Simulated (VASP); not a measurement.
# SiO2 (P4_12_12) in VASP: further runs, part 2 of 2

VASP 6.6.1.

## (3) Single point, PBE

Input file INCAR:

```
PREC = Accurate
ENCUT = 600
EDIFF = 1E-6
ISMEAR = 0
SIGMA = 0.01
LREAL = Auto
LASPH = T
NELM = 120
ALGO = Normal
ISIF = 2
LWAVE = F
LCHARG = T
GGA = PE
LELF = T
LVHAR = T
NBANDS = 120
ISYM = 0
GGA_COMPAT = F
```

Input file KPOINTS:

```
regular mesh
0
Gamma
  1 2 2
```

Input file POSCAR:

```
SiO2
1.0
   10.1627852483      5.0813926208      0.0000000000
   -5.0813926242      5.0813926258      0.0000000000
    0.0000000000      0.0000000000      7.0944097500
Si O
12 24
Direct
    0.1371775300      0.5685887650      0.5000000000
    0.4705108633      0.2352554317      0.5000000000
    0.8038441967      0.9019220983      0.5000000000
    0.0000000000      0.2057662933      0.7500000000
    0.3333333333      0.8724329600      0.7500000000
    0.6666666667      0.5390996267      0.7500000000
    0.0000000000      0.7942337067      0.2500000000
    0.3333333333      0.4609003733      0.2500000000
    0.6666666667      0.1275670400      0.2500000000
    0.1961558033      0.0980779017      0.0000000000
    0.5294891367      0.7647445683      0.0000000000
    0.8628224700      0.4314112350      0.0000000000
    0.2215757500      0.5373914933      0.3253662400
    0.5549090833      0.2040581600      0.3253662400
    0.8882424167      0.8707248267      0.3253662400
    0.1117575833      0.1292751733      0.8253662400
    0.4450909167      0.7959418400      0.8253662400
    0.7784242500      0.4626085067      0.8253662400
    0.2215757500      0.6841842567      0.6746337600
    0.5549090833      0.3508509233      0.6746337600
    0.8882424167      0.0175175900      0.6746337600
    0.2844024100      0.3098375800      0.0753662400
    0.6177357433      0.9765042467      0.0753662400
    0.9510690767      0.6431709133      0.0753662400
    0.1117575833      0.9824824100      0.1746337600
    0.4450909167      0.6491490767      0.1746337600
    0.7784242500      0.3158157433      0.1746337600
    0.0489309233      0.6921018367      0.4246337600
    0.3822642567      0.3587685033      0.4246337600
    0.7155975900      0.0254351700      0.4246337600
    0.2844024100      0.9745648300      0.9246337600
    0.6177357433      0.6412314967      0.9246337600
    0.9510690767      0.3078981633      0.9246337600
    0.0489309233      0.3568290867      0.5753662400
    0.3822642567      0.0234957533      0.5753662400
    0.7155975900      0.6901624200      0.5753662400
```

Potentials or basis: VASP PAW PBE potentials, release 64 (Si, O).

Launch:

```console
cat potpaw_PBE.64/Si/POTCAR potpaw_PBE.64/O/POTCAR > POTCAR
mpirun -np 1 vasp_std > vasp.out
```

OUTCAR:

```text
PREC = Accurate
   ENCUT = 600
   EDIFF = 1E-6
   ISMEAR = 0
   LREAL = Auto
   LASPH = T
   NELM = 120
   ISIF = 2
   GGA = PE
   ISYM = 0

 ion  position               nearest neighbor table
   1  0.137  0.569  0.500-  19 1.63  13 1.63  34 1.63  28 1.63   5 3.13   8 3.13   4 3.13   7 3.13

   2  0.471  0.235  0.500-  20 1.63  14 1.63  29 1.63  35 1.63   6 3.13   9 3.13   8 3.13   5 3.13

   3  0.804  0.902  0.500-  15 1.63  21 1.63  36 1.63  30 1.63   7 3.13   4 3.13   6 3.13   9 3.13
[... 717 lines left out ...]
  Total       -0.5802302     -0.5559283     -0.6845614      0.0054744      0.0007151      0.0000824
  in kB       -1.6916398     -1.6207883     -1.9958137      0.0159605      0.0020849      0.0002402
  external PRESSURE =      -1.7694139 kB  Pullay stress =       0.0000000 kB

 VOLUME and BASIS-vectors are now :
 -----------------------------------------------------------------------------
  energy-cutoff  :      600.00
  volume of cell :      549.54
      direct lattice vectors                 reciprocal lattice vectors
    10.162785248  5.081392621  0.000000000     0.065598815  0.065598815  0.000000000
    -5.081392624  5.081392626  0.000000000    -0.065598815  0.131197629  0.000000000
     0.000000000  0.000000000  7.094409750     0.000000000  0.000000000  0.140956053

 POSITION                                       TOTAL-FORCE (eV/Angst)
 -----------------------------------------------------------------------------------
     -1.49512      3.58628      3.54720        -0.019414     -0.012523     -0.001804
      3.58628      3.58628      3.54720        -0.019349     -0.012522     -0.001786
      3.58628      8.66767      3.54720        -0.019411     -0.012515     -0.001807
     -1.04558      1.04558      5.32081         0.016057     -0.013906      0.000154
     -1.04558      6.12697      5.32081         0.016067     -0.013886      0.000117
      4.03581      6.12697      5.32081         0.016092     -0.013903      0.000156
[... 28 lines left out ...]
      3.76548      2.06183      4.08188         0.000274      0.007541      0.012325
      3.76548      7.14322      4.08188         0.000276      0.007522      0.012321
 -----------------------------------------------------------------------------------
    total drift:                               -0.000008      0.000015     -0.002531

  FREE ENERGIE OF THE ION-ELECTRON SYSTEM (eV)
  ---------------------------------------------------
  free  energy   TOTEN  =      -284.9538810982 eV

  energy  without entropy=     -284.9538810982  energy(sigma->0) =     -284.95388110
```

stdout:

```text
POSCAR found type information on POSCAR SiO
 POSCAR found :  2 types and      36 ions
 scaLAPACK will be used
 LDA part: xc-table for (Slater+PW92), standard interpolation
 -----------------------------------------------------------------------------
|                                                                             |
|           W    W    AA    RRRRR   N    N  II  N    N   GGGG   !!!           |
|           W    W   A  A   R    R  NN   N  II  NN   N  G    G  !!!           |
|           W    W  A    A  R    R  N N  N  II  N N  N  G       !!!           |
|           W WW W  AAAAAA  RRRRR   N  N N  II  N  N N  G  GGG   !            |
|           WW  WW  A    A  R   R   N   NN  II  N   NN  G    G                |
|           W    W  A    A  R    R  N    N  II  N    N   GGGG   !!!           |
|                                                                             |
|     Your reciprocal lattice and k-lattice belong to different lattice       |
|     classes:                                                                |
|                                                                             |
|        The reciprocal lattice is base centered orthorhombic,                |
|        whereas your k-lattice is simple monoclinic.                         |
|                                                                             |
|     Results are often still useful ...                                      |
|                                                                             |
 -----------------------------------------------------------------------------

 POSCAR, INCAR and KPOINTS ok, starting setup
 FFT: planning ... GRIDC
 FFT: planning ... GRID_SOFT
 FFT: planning ... GRID
 WAVECAR not read
 entering main loop
```

Wall time 11 min (1 thread of Oxide Virtual Turin-like, shared host); peak memory 0.73 GiB.

What came out:

```
Free energy            : -284.9539 eV
Pressure               : -0.2 GPa
Largest force          : 0.023 eV/Å
Band gap on the k mesh : 5.51 eV
```

Forces in eV/Å, atoms in the order of the input:
```
Si  -0.019 -0.013 -0.002
Si  -0.019 -0.013 -0.002
Si  -0.019 -0.013 -0.002
Si   0.016 -0.014  0.000
Si   0.016 -0.014  0.000
Si   0.016 -0.014  0.000
Si  -0.016  0.014  0.000
Si  -0.016  0.014  0.000
Si  -0.016  0.014  0.000
Si   0.019  0.012 -0.002
Si   0.019  0.013 -0.002
Si   0.019  0.012 -0.002
O    0.006 -0.001  0.014
O    0.006 -0.001  0.014
O    0.006 -0.001  0.014
O   -0.006  0.001  0.014
O   -0.006  0.001  0.014
O   -0.006  0.001  0.014
O   -0.003  0.008 -0.013
O   -0.003  0.008 -0.013
O   -0.003  0.008 -0.013
O    0.000 -0.008  0.012
O    0.000 -0.008  0.012
O    0.000 -0.008  0.012
O    0.003 -0.008 -0.013
O    0.003 -0.008 -0.013
O    0.003 -0.008 -0.013
O    0.005  0.001 -0.012
O    0.005  0.001 -0.012
O    0.005  0.001 -0.012
O   -0.005 -0.001 -0.012
O   -0.005 -0.001 -0.012
O   -0.005 -0.001 -0.012
O    0.000  0.008  0.012
O    0.000  0.008  0.012
O    0.000  0.008  0.012
```

Caveat: the k points lie up to 0.58 Å⁻¹ apart.

## (4) Single point, PBE

Input file INCAR:

```
ALGO = Normal ; EDIFF = 1E-6
ENCUT = 600 ; GGA = PE
GGA_COMPAT = F ; ISIF = 2
ISMEAR = -1 ; ISYM = 0
LASPH = T ; LCHARG = F
LREAL = Auto ; LWAVE = F
NBANDS = 120 ; NELM = 120
PREC = Accurate ; SIGMA = 0.01
```

Input file KPOINTS:

```
k-points
0
Gamma
  1 2 2
```

POSCAR, as its differences from that of step 3:

```diff
@@ -2,4 +2,4 @@
 1.0
-   10.1627852483      5.0813926208      0.0000000000
-   -5.0813926242      5.0813926258      0.0000000000
+   10.1627852500      5.0813926200      0.0000000000
+   -5.0813926250      5.0813926250      0.0000000000
     0.0000000000      0.0000000000      7.0944097500
```

Launch:

```console
cat potpaw_PBE.64/Si/POTCAR potpaw_PBE.64/O/POTCAR > POTCAR
mpirun -np 1 vasp_std > vasp.out
```

Wall time 12 min (1 thread of Oxide Virtual Turin-like, shared host); peak memory 0.73 GiB.

It converged, with:

```yaml
Free_energy: -284.9539 eV
Pressure: -0.2 GPa
Largest_force: 0.023 eV/Å
Band_gap_on_the_k_mesh: 5.51 eV
```

Forces on the atoms (eV/Å):
```
Si  -0.019 -0.013 -0.002
Si  -0.019 -0.013 -0.002
Si  -0.019 -0.013 -0.002
Si   0.016 -0.014  0.000
Si   0.016 -0.014  0.000
Si   0.016 -0.014  0.000
Si  -0.016  0.014  0.000
Si  -0.016  0.014  0.000
Si  -0.016  0.014  0.000
Si   0.019  0.012 -0.002
Si   0.019  0.013 -0.002
Si   0.019  0.012 -0.002
O    0.006 -0.001  0.014
O    0.006 -0.001  0.014
O    0.006 -0.001  0.014
O   -0.006  0.001  0.014
O   -0.006  0.001  0.014
O   -0.006  0.001  0.014
O   -0.003  0.008 -0.013
O   -0.003  0.008 -0.013
O   -0.003  0.008 -0.013
O    0.000 -0.008  0.012
O    0.000 -0.008  0.012
O    0.000 -0.008  0.012
O    0.003 -0.008 -0.013
O    0.003 -0.008 -0.013
O    0.003 -0.008 -0.013
O    0.005  0.001 -0.012
O    0.005  0.001 -0.012
O    0.005  0.001 -0.012
O   -0.005 -0.001 -0.012
O   -0.005 -0.001 -0.012
O   -0.005 -0.001 -0.012
O    0.000  0.008  0.012
O    0.000  0.008  0.012
O    0.000  0.008  0.012
```

Levels at points of the mesh, in eV from the valence-band top:
```tsv
k point	band 94	band 95	band 96	band 97	band 98	band 99
(0.00, 0.00, 0.00)	-0.25	-0.25	0.00	5.51	7.36	7.36
(0.00, 0.50, 0.00)	-0.44	-0.33	-0.33	6.76	6.76	7.48
(0.00, 0.00, 0.50)	-0.33	-0.33	-0.33	6.71	6.71	8.04
(0.00, 0.50, 0.50)	-0.24	-0.16	-0.16	7.55	7.55	7.55
```

Caveat: the k points lie up to 0.58 Å⁻¹ apart.

## (5) The runs side by side

```tsv
cell	k mesh	smearing	gap on the mesh (eV)	pressure (GPa)	largest force (eV/Å)
a = 5.081, b = 5.081, c = 7.094 Å, 12 atoms, atomic positions A	4 × 4 × 4	fermi-dirac 0.01 eV	5.51	-0.2	0.02
a = 11.362, b = 7.186, c = 7.094 Å, angles 90.0, 90.0, 108.4°, 36 atoms, atomic positions B	1 × 2 × 2	gaussian 0.01 eV	5.51	-0.2	0.02
a = 11.362, b = 7.186, c = 7.094 Å, angles 90.0, 90.0, 108.4°, 36 atoms, atomic positions B	1 × 2 × 2	fermi-dirac 0.01 eV	5.51	-0.2	0.02
```

Alike in all rows: task single point; level PBE; potentials or basis VASP PAW PBE potentials, release 64 (Si, O); no spin polarisation; cutoff (eV) 600.

Caveats: some runs use coarse meshes.

Total energies depend on the potentials used, so only differences within one code and one set of settings carry meaning.
